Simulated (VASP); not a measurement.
Wanted: the native input for a VASP 6.6.1 run.

* Task: single point
* Functional: PBE
* Potentials or basis: VASP PAW PBE potentials, release 64 (Rb_sv, Ge_d, F)
* Cutoff: 520 eV
* k mesh: 6 × 6 × 6
* Occupations: fermi-dirac, width 0.02 eV
* Spin: no spin polarisation
* Dipole correction: no
* Further INCAR settings: ALGO = Normal; EDIFF = 1e-06; NBANDS = 30

The structure of RbGeF3 lies in POSCAR:

```
RbGeF3
1.0
    4.4243601843      0.0000000000      0.0000000000
    0.0000000000      4.4243601843      0.0000000000
    0.0000000000      0.0000000000      4.4464819852
Rb Ge F
1 1 3
Direct
    0.0000000000      0.0000000000      0.0000000000
    0.5000000000      0.5000000000      0.5000000000
    0.5000000000      0.5000000000      0.0000000000
    0.5000000000      0.0000000000      0.5000000000
    0.0000000000      0.5000000000      0.5000000000
```

This cell differs from its parent crystal: uniaxial z strain +0.5%.

These files were run (other wordings do the same):

INCAR

```
PREC = Accurate ; ENCUT = 520
EDIFF = 1E-6 ; ISMEAR = -1
SIGMA = 0.02 ; LREAL = False
LASPH = True ; NELM = 80
ALGO = Normal ; ISIF = 2
LWAVE = False ; LCHARG = True
GGA = PE ; LELF = True
LVHAR = True ; NBANDS = 30
```

KPOINTS

```
Automatic mesh
0
Gamma
  6 6 6
```

Potentials or basis: VASP PAW PBE potentials, release 64 (Rb_sv, Ge_d, F).

Run with:

```sh
$ cat potpaw_PBE.64/Rb_sv/POTCAR potpaw_PBE.64/Ge_d/POTCAR potpaw_PBE.64/F/POTCAR > POTCAR
$ mpirun -np 1 vasp_std > vasp.out
```

Results of the run:

```yaml
Pressure: 2.1 GPa
Band_gap_on_the_k_mesh: 1.80 eV
```

Caveat: the cell differs from its parent crystal (uniaxial z strain +0.5%).

Run time: 38 s on 1 thread of Intel(R) Xeon(R) 6975P-C (Granite Rapids), with other jobs on the host, peak memory 0.26 GiB.
